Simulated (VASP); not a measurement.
# AlNi in VASP: further runs

The runs below take AlNi through relaxation of the atoms, with PBEsol.

All numbers are computed with VASP 6.6.1; they aren't measurements. Logs are shortened: lines on timing, memory, paths and dates and some standing lists are left out, and cuts for length are marked.

## Step 1: The cell of the first run

The cell holds a slab with vacuum, 12 atoms: a = 2.862 Å, b = 4.048 Å, c = 25.119 Å, α = 90.00°, β = 90.00°, γ = 90.00°.

## Step 2: Relaxation of the atoms, PBEsol

Contents of INCAR:

```
ALGO = Normal ; DIPOL = 0.5 0.5 0.500
EDIFF = 1E-6 ; EDIFFG = -0.02
ENCUT = 520 ; GGA = PS
IBRION = 2 ; IDIPOL = 3
ISIF = 2 ; ISMEAR = 0
KPAR = 4 ; LASPH = True
LCHARG = False ; LDIPOL = True
LREAL = False ; LWAVE = False
NELM = 100 ; NSW = 80
PREC = Accurate ; SIGMA = 0.1
```

Contents of KPOINTS:

```
k-points
0
Gamma
  12 9 1
```

Contents of POSCAR:

```
AlNi
1.0
    2.8621655562      0.0000000000      0.0000000000
    0.0000000000      4.0477133473      0.0000000000
    0.0000000000      0.0000000000     25.1192833684
Al Ni
6 6
Direct
    0.0000000000      0.5000000000      0.2985753968
    0.0000000000      0.0000000000      0.3791452381
    0.0000000000      0.5000000000      0.4597150794
    0.0000000000      0.0000000000      0.5402849206
    0.0000000000      0.5000000000      0.6208547619
    0.0000000000      0.0000000000      0.7014246032
    0.5000000000      0.0000000000      0.2985753968
    0.5000000000      0.5000000000      0.3791452381
    0.5000000000      0.0000000000      0.4597150794
    0.5000000000      0.5000000000      0.5402849206
    0.5000000000      0.0000000000      0.6208547619
    0.5000000000      0.5000000000      0.7014246032
```

Potentials or basis: VASP PAW PBE potentials, release 64 (Al, Ni).

Started as:

```sh
> cat potpaw_PBE.64/Al/POTCAR potpaw_PBE.64/Ni/POTCAR > POTCAR
> mpirun -np 4 vasp_std > vasp.out
```

OUTCAR:

```text
EDIFF = 1E-6
   EDIFFG = -0.02
   ENCUT = 520
   GGA = PS
   IBRION = 2
   ISIF = 2
   ISMEAR = 0
   LASPH = True
   LREAL = False
   NELM = 100
   NSW = 80
   PREC = Accurate

 ion  position               nearest neighbor table
   1  0.000  0.500  0.299-   7 2.48   7 2.48   7 2.48   7 2.48   8 2.48   8 2.48   2 2.86   2 2.86

   2  0.000  0.000  0.379-   8 2.48   8 2.48   8 2.48   8 2.48   9 2.48   9 2.48   7 2.48   7 2.48
                             3 2.86   3 2.86   1 2.86   1 2.86
   3  0.000  0.500  0.460-  10 2.48  10 2.48   9 2.48   9 2.48   9 2.48   9 2.48   8 2.48   8 2.48
                             4 2.86   4 2.86   2 2.86   2 2.86
   4  0.000  0.000  0.540-   9 2.48   9 2.48  10 2.48  10 2.48  10 2.48  10 2.48  11 2.48  11 2.48
                             3 2.86   3 2.86   5 2.86   5 2.86
   5  0.000  0.500  0.621-  11 2.48  11 2.48  11 2.48  11 2.48  10 2.48  10 2.48  12 2.48  12 2.48
                             4 2.86   4 2.86   6 2.86   6 2.86
   6  0.000  0.000  0.701-  12 2.48  12 2.48  12 2.48  12 2.48  11 2.48  11 2.48   5 2.86   5 2.86

   7  0.500  0.000  0.299-   1 2.48   1 2.48   1 2.48   1 2.48   2 2.48   2 2.48   8 2.86   8 2.86

   8  0.500  0.500  0.379-   2 2.48   2 2.48   2 2.48   2 2.48   3 2.48   3 2.48   1 2.48   1 2.48
                             9 2.86   9 2.86   7 2.86   7 2.86
   9  0.500  0.000  0.460-   4 2.48   4 2.48   3 2.48   3 2.48   3 2.48   3 2.48   2 2.48   2 2.48
                            10 2.86  10 2.86   8 2.86   8 2.86
  10  0.500  0.500  0.540-   3 2.48   3 2.48   4 2.48   4 2.48   4 2.48   4 2.48   5 2.48   5 2.48
                             9 2.86   9 2.86  11 2.86  11 2.86
  11  0.500  0.000  0.621-   5 2.48   5 2.48   5 2.48   5 2.48   4 2.48   4 2.48   6 2.48   6 2.48
                            10 2.86  10 2.86  12 2.86  12 2.86
  12  0.500  0.500  0.701-   6 2.48   6 2.48   6 2.48   6 2.48   5 2.48   5 2.48  11 2.86  11 2.86

  LATTYP: Found a simple orthorhombic cell.
 ALAT       =     2.8621655562
 B/A-ratio  =     1.4142135624
 C/A-ratio  =     8.7763208924

  Lattice vectors:

 A1 = (   2.8621655562,   0.0000000000,   0.0000000000)
 A2 = (   0.0000000000,   4.0477133473,   0.0000000000)
 A3 = (   0.0000000000,   0.0000000000,  25.1192833684)

Analysis of symmetry for initial positions (statically):
=====================================================================
 Subroutine PRICEL returns:
 Original cell was already a primitive cell.

 Routine SETGRP: Setting up the symmetry group for a
 simple orthorhombic supercell.

 Subroutine GETGRP returns: Found  8 space group operations
 (whereof  4 operations were pure point group operations)
 out of a pool of  8 trial point group operations.

The static configuration has the point symmetry C_2v.
 The point group associated with its full space group is D_2h.

Analysis of symmetry for dynamics (positions and initial velocities):
=====================================================================
 Subroutine PRICEL returns:
 Original cell was already a primitive cell.

 Routine SETGRP: Setting up the symmetry group for a
 simple orthorhombic supercell.

 Subroutine GETGRP returns: Found  8 space group operations
 (whereof  4 operations were pure point group operations)
 out of a pool of  8 trial point group operations.

The dynamic configuration has the point symmetry C_2v.
 The point group associated with its full space group is D_2h.

 Subroutine INISYM returns: Found  8 space group operations
 (whereof  4 operations are pure point group operations),
 and found     1 'primitive' translations

----------------------------------------------------------------------------------------

                                     Primitive cell

  volume of cell :     291.0126

  direct lattice vectors                    reciprocal lattice vectors
     2.862165556  0.000000000  0.000000000     0.349385799  0.000000000  0.000000000
     0.000000000  4.047713347  0.000000000     0.000000000  0.247053068  0.000000000
     0.000000000  0.000000000 25.119283368     0.000000000  0.000000000  0.039810053

  length of vectors
     2.862165556  4.047713347 25.119283368     0.349385799  0.247053068  0.039810053

  position of ions in fractional coordinates (direct lattice)
     0.000000000  0.500000000  0.298575397
     0.000000000  0.000000000  0.379145238
     0.000000000  0.500000000  0.459715079
     0.000000000  0.000000000  0.540284921
[... 75 lines left out ...]
  0.166667  0.333333  0.000000      4.000000
 [... further k-points ...]
   k-points           NKPTS =     35   k-points in BZ     NKDIM =     35   number of bands    NBANDS=     46
   number of dos      NEDOS =    301   number of ions     NIONS =     12
   total plane-waves  NPLWV = 138240
   dimension x,y,z NGX =    24 NGY =   30 NGZ =  192
   dimension x,y,z NGXF=    48 NGYF=   60 NGZF=  384
   ions per type =               6   6
   NGX,Y,Z   is equivalent  to a cutoff of  13.94, 12.32, 12.71 a.u.
   NGXF,Y,Z  is equivalent  to a cutoff of  27.88, 24.64, 25.41 a.u.
 SYSTEM =  unknown system
   PREC   = accura    normal or accurate (medium, high low for compatibility)
   ISTART =      0    job   : 0-new  1-cont  2-samecut
   ICHARG =      2    charge: 1-file 2-atom 10-const
   ISPIN  =      1    spin polarized calculation?
   LNONCOLLINEAR =      F non collinear calculations
   LSORBIT =      F    spin-orbit coupling
   LASPH  =      T    aspherical Exc in radial PAW
   ENCUT  =  520.0 eV  38.22 Ry    6.18 a.u.   5.32  7.53 46.71*2*pi/ulx,y,z
   NELM   =    100;   NELMIN=  2; NELMDL= -5     # of ELM steps
   EDIFF  = 0.1E-05   stopping-criterion for ELM
   LREAL  =      F    real-space projection
   EDIFFG = -.2E-01   stopping-criterion for IOM
   NSW    =     80    number of steps for IOM
   IBRION =      2    ionic relax: 0-MD 1-quasi-New 2-CG
   NFREE  =      1    steps in history (QN), initial steepest desc. (CG)
   ISIF   =      2    stress and relaxation
   ISYM   =      2    0-nonsym 1-usesym 2-fastsym
   POTIM  = 0.5000    time-step for ionic-motion
   TEBEG  =    0.0;   TEEND  =   0.0 temperature during run
   PSTRESS=    0.0 pullay stress
   NELECT =      78.0000    total number of electrons
   NUPDOWN=      -1.0000    fix difference up-down
   EMIN   =  10.00;   EMAX   =-10.00  energy-range for DOS
   EFERMI =   0.00;   METHOD = LEGACY
   ISMEAR =     0;   SIGMA  =   0.10  broadening in eV -4-tet -1-fermi 0-gaus
   EFERMI_NEDOS =   21; number of points for ismear=-14 and -15
   IALGO  =     38    algorithm
   IMIX   =      4    mixing-type and parameters
     AMIX     =   0.40;   BMIX     =  1.00
     AMIX_MAG =   1.60;   BMIX_MAG =  1.00
  volume/ion in A,a.u.               =      24.25       163.65
  Fermi-wavevector in a.u.,A,eV,Ry     =   1.055526  1.994656 15.158741  1.114136
  Thomas-Fermi vector in A             =   2.190728
   LORBIT       =      0    0 simple, 1 ext, 2 COOP (PROOUT), +10 PAW based schemes
   GGA     = PS    functional components
   LHFCALC =     F    Hartree Fock is set to
   AEXX    =    0.0000 exact exchange contribution
   IVDW    =     0    specifies the selected vdW correction
   LEPSILON=     F    determine dielectric tensor
   LRPA    =     F    only Hartree local field effects (RPA)
 conjugate gradient relaxation of ions
 non-spin polarized calculation
 Gauss-broadening in eV      SIGMA  =   0.10
  energy-cutoff  :      520.00
  volume of cell :      291.01
 maximum number of plane-waves:      7879
 NGX is ok and might be reduce to    24

--------------------------------------- Ionic step        1  -------------------------------------------

 number of electron      78.0000015 magnetization

 Free energy of the ion-electron system (eV)
  ---------------------------------------------------
  ext. energy  EPLUGINS =         0.00000000
  ---------------------------------------------------
  free energy    TOTEN  =       -66.79485616 eV

  energy without entropy =      -66.77062255  energy(sigma->0) =      -66.78273935

------------------------ aborting loop because EDIFF is reached ----------------------------------------

  FORCE on cell =-STRESS in cart. coord.  units (eV):
  Direction    XX          YY          ZZ          XY          YZ          ZX
  --------------------------------------------------------------------------------------
  -------------------------------------------------------------------------------------
  Total       -5.0216550     -3.7102259     -0.7037709      0.0000000      0.0000000      0.0000000
  in kB      -27.6468532    -20.4267458     -3.8746292      0.0000000      0.0000000      0.0000000
  external PRESSURE =     -17.3160761 kB  Pullay stress =       0.0000000 kB
[... 257 lines left out ...]
  FREE ENERGIE OF THE ION-ELECTRON SYSTEM (eV)
  ---------------------------------------------------
  free  energy   TOTEN  =       -66.9163059626 eV

  energy  without entropy=      -66.8916112373  energy(sigma->0) =      -66.90395860

 dipolmoment           0.000000      0.000000     -0.000000 electrons x Angstroem

--------------------------------------- Ionic step        7  -------------------------------------------

 number of electron      77.9999997 magnetization

------------------------ aborting loop because EDIFF is reached ----------------------------------------
[... 87 lines left out ...]
--------------------------------------- Ionic step        9  -------------------------------------------

 number of electron      77.9999999 magnetization

 dipolmoment           0.000000      0.000000      0.000000 electrons x Angstroem

 Free energy of the ion-electron system (eV)
  ---------------------------------------------------
  ext. energy  EPLUGINS =         0.00000000
  ---------------------------------------------------
  free energy    TOTEN  =       -66.91754743 eV

  energy without entropy =      -66.89273680  energy(sigma->0) =      -66.90514211

 E-fermi :   2.4516     XC(G=0):  -6.7362

 val. band max:        2.4492823672   @ k =   0.3333   0.0000   0.0000
 cond. band min:       2.4554030328   @ k =   0.4167   0.0000   0.0000
 fundamental gap:      0.0061206655
 Fermi energy:         2.4516471851

 k-point     1 :       0.0000    0.0000    0.0000
  band No.  band energies     occupation
      1      -8.5656      2.00000
      2      -7.8175      2.00000
      3      -6.7354      2.00000
      4      -5.3840      2.00000
      5      -3.9166      2.00000
      6      -3.0308      2.00000
[... 1165 lines left out ...]
     45       6.2791      0.00000
     46       6.3508      0.00000

 [... further k-points ...]

------------------------ aborting loop because EDIFF is reached ----------------------------------------

 vacuum level on the upper side and lower side of the slab       (xc-potential included)        -0.089        -0.089

  FORCE on cell =-STRESS in cart. coord.  units (eV):
  Direction    XX          YY          ZZ          XY          YZ          ZX
  --------------------------------------------------------------------------------------
  -------------------------------------------------------------------------------------
  Total       -4.9276874     -4.6833428     -0.0829637      0.0000000      0.0000000      0.0000000
  in kB      -27.1295121    -25.7842666     -0.4567589      0.0000000      0.0000000      0.0000000
  external PRESSURE =     -17.7901792 kB  Pullay stress =       0.0000000 kB
[... 27 lines left out ...]
  FREE ENERGIE OF THE ION-ELECTRON SYSTEM (eV)
  ---------------------------------------------------
  free  energy   TOTEN  =       -66.9175474317 eV

  energy  without entropy=      -66.8927367963  energy(sigma->0) =      -66.90514211

 reached required accuracy - stopping structural energy minimisation

 vacuum level on the upper side and lower side of the slab         7.185         7.185
```

Wall time 8.7 min (4 MPI ranks of Intel Xeon 6975P-C (Granite Rapids), shared host); peak memory 0.64 GiB.

Results:

* Free energy: -66.9175 eV
* Energy gained by relaxing: 10.2 meV/atom
* Ionic steps: 9
* Largest force after relaxing: 0.018 eV/Å
* Band gap on the k mesh: zero (bands 39 and 40 overlap by 1.49 eV)

Forces in eV/Å, atoms in the order of the input:
```
Al   0.000  0.000  0.001
Al   0.000  0.000  0.009
Al   0.000  0.000 -0.018
Al   0.000  0.000  0.018
Al   0.000  0.000 -0.009
Al   0.000  0.000 -0.001
Ni   0.000  0.000  0.003
Ni   0.000  0.000 -0.002
Ni   0.000  0.000  0.013
Ni   0.000  0.000 -0.013
Ni   0.000  0.000  0.002
Ni   0.000  0.000 -0.003
```

Step by step:
```
step  energy change (eV)  largest force (eV/Å)  pressure (GPa)
   1              0.0000                0.6718           -1.73
   2             -0.0720                0.4263           -1.76
   3             -0.1053                0.2574           -1.68
   4             -0.1163                0.1427           -1.75
   5             -0.1214                0.0761           -1.83
   6             -0.1214                0.0755           -1.78
   7             -0.1223                0.0271           -1.79
   8             -0.1224                0.0412           -1.79
   9             -0.1227                0.0178           -1.78
```

Final structure:
```yaml
crystal:
  lattice:
    - [2.86217, 0.00000, 0.00000]
    - [0.00000, 4.04771, 0.00000]
    - [0.00000, 0.00000, 25.11928]
  atoms:
    - { symbol: Al, position: [0.00000, 0.50000, 0.29517] }
    - { symbol: Al, position: [0.00000, 0.00000, 0.37869] }
    - { symbol: Al, position: [0.00000, 0.50000, 0.45997] }
    - { symbol: Al, position: [0.00000, 0.00000, 0.54003] }
    - { symbol: Al, position: [0.00000, 0.50000, 0.62131] }
    - { symbol: Al, position: [0.00000, 0.00000, 0.70483] }
    - { symbol: Ni, position: [0.50000, 0.00000, 0.30251] }
    - { symbol: Ni, position: [0.50000, 0.50000, 0.37966] }
    - { symbol: Ni, position: [0.50000, 0.00000, 0.45898] }
    - { symbol: Ni, position: [0.50000, 0.50000, 0.54102] }
    - { symbol: Ni, position: [0.50000, 0.00000, 0.62034] }
    - { symbol: Ni, position: [0.50000, 0.50000, 0.69749] }
```

Levels at points of the mesh, in eV from the Fermi level:
```csv
k point,band 35,band 36,band 37,band 38,band 39,band 40,band 41,band 42,band 43,band 44
"(0.00, 0.00, 0.00)",-1.30,-1.29,-1.28,-1.21,-0.48,0.51,1.74,1.95,2.40,2.78
"(0.50, 0.00, 0.00)",-0.66,-0.56,-0.38,-0.19,0.20,0.30,1.38,1.95,2.39,2.76
```

Caveat: the PAW data sets were made with another functional, which shifts forces and pressure a little. Spin polarisation is off, so any magnetic state and its effect on volume and gap are missing.

## Step 3: Relaxation of the atoms, PBEsol

Contents of INCAR:

```
SYSTEM = AlNi
  ALGO = Fast
  DIPOL = 0.5 0.5 0.500
  EDIFF = 1E-6
  EDIFFG = -0.03
  ENCUT = 520
  GGA = PS
  IBRION = 2
  IDIPOL = 3
  ISIF = 2
  ISMEAR = 0
  KPAR = 4
  LASPH = .True.
  LCHARG = .False.
  LDIPOL = .True.
  LREAL = .False.
  LWAVE = .False.
  NELM = 60
  NSW = 90
  PREC = Accurate
  SIGMA = 0.1
```

Contents of KPOINTS:

```
k-points
0
Gamma
  10 7 1
  0 0 0
```

Contents of POSCAR:

```
AlNi
1.0
    2.8621655562      0.0000000000      0.0000000000
    0.0000000000      4.0477133473      0.0000000000
    0.0000000000      0.0000000000     23.0715700210
Al Ni
4 4
Selective dynamics
Direct
    0.0000000000      0.5000000000      0.3684187939  F F F
    0.0000000000      0.0000000000      0.4561395980  F F F
    0.0000000000      0.5000000000      0.5438604020  T T T
    0.0000000000      0.0000000000      0.6315812061  T T T
    0.5000000000      0.0000000000      0.3684187939  F F F
    0.5000000000      0.5000000000      0.4561395980  F F F
    0.5000000000      0.0000000000      0.5438604020  T T T
    0.5000000000      0.5000000000      0.6315812061  T T T
```

Potentials or basis: VASP PAW PBE potentials, release 64 (Al, Ni).

Started as:

```sh
> cat potpaw_PBE.64/Al/POTCAR potpaw_PBE.64/Ni/POTCAR > POTCAR
> mpirun -np 4 vasp_std > vasp.out
```

It took 14 min on 4 MPI ranks of Oxide Virtual Turin-like, shared host; peak memory 0.46 GiB.

Results (log left out):

| Item | Value |
| --- | --- |
| Free energy | -43.6621 eV |
| Energy gained by relaxing | 8.1 meV/atom |
| Ionic steps | 9 |
| Band gap on the k mesh | zero (bands 26 and 27 overlap by 1.27 eV) |

The path:
```csv
step,energy change (eV),largest force on free atoms (eV/Å),pressure (GPa)
1,0.0000,0.7009,-1.87
2,-0.0388,0.4474,-1.84
3,-0.0566,0.2472,-1.82
4,-0.0607,0.1449,-1.83
5,-0.0634,0.0949,-1.86
6,-0.0643,0.0374,-1.85
7,-0.0645,0.0364,-1.81
8,-0.0645,0.0371,-1.83
9,-0.0647,0.0219,-1.80
```

Final structure:
```
Al Ni
1.0
     2.86217    0.00000    0.00000
     0.00000    4.04771    0.00000
     0.00000    0.00000   23.07157
Al Ni
4 4
Direct
  0.00000 0.50000 0.36842
  0.00000 0.00000 0.45614
  0.00000 0.50000 0.54393
  0.00000 0.00000 0.63485
  0.50000 0.00000 0.36842
  0.50000 0.50000 0.45614
  0.50000 0.00000 0.54280
  0.50000 0.50000 0.62670
```

Levels at points of the mesh, in eV from the Fermi level:
| k point | band 22 | band 23 | band 24 | band 25 | band 26 | band 27 | band 28 | band 29 | band 30 | band 31 |
| --- | --- | --- | --- | --- | --- | --- | --- | --- | --- | --- |
| (0.00, 0.00, 0.00) | -1.31 | -1.28 | -1.25 | -1.15 | -1.02 | 0.26 | 2.10 | 2.17 | 2.85 | 3.43 |
| (0.50, 0.00, 0.00) | -0.98 | -0.77 | -0.58 | -0.29 | 0.01 | 0.91 | 1.63 | 2.77 | 3.07 | 3.96 |

Caveat: the PAW data sets were made with another functional, which shifts forces and pressure a little. Spin polarisation is off, so any magnetic state and its effect on volume and gap are missing.

The gap in the log of VASP goes by the Fermi energy; the results here count the filled bands.